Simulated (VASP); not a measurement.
A run of VASP 6.6.1 is set up as follows.

File INCAR:

```
SYSTEM = GaP
ALGO = Normal
EDIFF = 1E-6
ENCUT = 500
GGA = PS
GGA_COMPAT = .FALSE.
ISIF = 2
ISMEAR = 0
LASPH = .TRUE.
LCHARG = .FALSE.
LREAL = .FALSE.
LWAVE = .FALSE.
NBANDS = 16
NELM = 120
PREC = Accurate
SIGMA = 0.01
```

KPOINTS

```
k-points
0
G
  4 4 4
  0 0 0
```

POSCAR

```
GaP
1.0
    0.0137975403      2.7328339744      2.7074623661
    2.7328339744      0.0137975403      2.7074623661
    2.7466315147      2.7466315147      0.0000000000
Ga P
1 1
Direct
    0.0007247021      0.0007247021     -0.0007247021
    0.2492752979      0.2492752979      0.2507247021
```

Potentials or basis: VASP PAW PBE potentials, release 64 (Ga_d, P).

The run is started by

```console
$ cat potpaw_PBE.64/Ga_d/POTCAR potpaw_PBE.64/P/POTCAR > POTCAR
$ mpirun -np 1 vasp_std > vasp.out
```

What does it give for the pressure?

-0.1 GPa.

Predict the band gap on the k mesh.

1.37 eV, indirect (least direct gap 1.71 eV).

What does it give for the largest force?

0.006 eV/Å.

Forces on the atoms (eV/Å):
```
Ga   0.000  0.000 -0.006
P    0.000  0.000  0.006
```

Caveat: the k points lie up to 0.50 Å⁻¹ apart; the PAW data sets were made with another functional, which shifts forces and pressure a little. A k mesh can miss the band edges.

Cost: the PBEsol single point behind this (2 atoms in its input) needed 18 s (wall time) on one MPI rank of Intel Xeon Platinum 8375C (Ice Lake). The host was shared, so the time is rough.
